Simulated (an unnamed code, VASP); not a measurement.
# Two plane-wave programs on TiAl3

File INCAR:

```
SYSTEM = TiAl3
PREC = Accurate
ENCUT = 520
EDIFF = 1E-6
ISMEAR = 0
SIGMA = 0.15
LREAL = .False.
LASPH = .True.
NELM = 100
ALGO = Fast
ISIF = 2
LWAVE = .False.
LCHARG = .False.
GGA = CA
NBANDS = 18
```

File KPOINTS:

```
Automatic mesh
0
Gamma
  16 16 16
  0 0 0
```

Contents of POSCAR:

```
TiAl3
1.0
   -1.8034729713      1.8034729713      4.1586283246
    1.8034729713     -1.8034729713      4.1586283246
    1.8034729713      1.8034729713     -4.1586283246
Ti Al
1 3
Direct
    0.0000000000      0.0000000000      0.0000000000
    0.5000000000      0.5000000000      0.0000000000
    0.7500000000      0.2500000000      0.5000000000
    0.2500000000      0.7500000000      0.5000000000
```

Input for the unnamed code:

```yaml
crystal:
  lattice:
    - [-1.8034729713, 1.8034729713, 4.1586283246]
    - [1.8034729713, -1.8034729713, 4.1586283246]
    - [1.8034729713, 1.8034729713, -4.1586283246]
  atoms:
    - { symbol: Ti, position: [0.0, 0.0, 0.0] }
    - { symbol: Al, position: [0.5, 0.5, 0.0] }
    - { symbol: Al, position: [0.75, 0.25, 0.5] }
    - { symbol: Al, position: [0.25, 0.75, 0.5] }
basis:
  ecutwfc: 520.0
kpoints:
  mp_grid: { grid: [16, 16, 16] }
hamiltonian:
  xc: lda
  pseudopotentials: { kind: paw, paw: { folder: soft_1 } }
scf:
  occupations: { method: gaussian, width: 0.15 }
output:
  forces: true
  stress: true
  eigenvalues: true
```

Alike in both runs: task single point; functional LDA; k mesh 16 × 16 × 16; occupations gaussian, width 0.15 eV; no spin polarisation.

|  | VASP | unnamed code |
| --- | --- | --- |
| version | VASP 6.6.1 | unnamed code |
| potentials or method | VASP PAW LDA potentials, release 64 (Ti_sv, Al), cutoff 520 eV | scalar-relativistic, plane waves, PAW |
| valence electrons in the cell | 21 | 21 |

|  | VASP | unnamed code | unnamed code less VASP |
| --- | --- | --- | --- |
| gap on the k mesh at the Fermi level (eV) | none | none | - |
| pressure (GPa) | 17.0 | 16.7 | -0.25 |
| traceless stress, the component that is largest in VASP (GPa) | -5.21 | -5.19 | +0.018 |

LDA's correlation is that of Perdew and Zunger in VASP and of Perdew and Wang (1992) in the unnamed code. A gap of «none» marks a metal or a gap that the smearing closes.

Cost of the runs:

- unnamed code: 24 s of wall time on 2 threads of an Arm Neoverse N1, started by `dft run input.yaml --threads 2 --pin off --max-ram 4096MiB --backend cpu --events-out ev --progress --plain --runs-dir out`.

Each run was timed once on a shared host, so it is rough. A time includes anything else that the run computed. The unnamed code was a development build. These times show the scale of the cost.
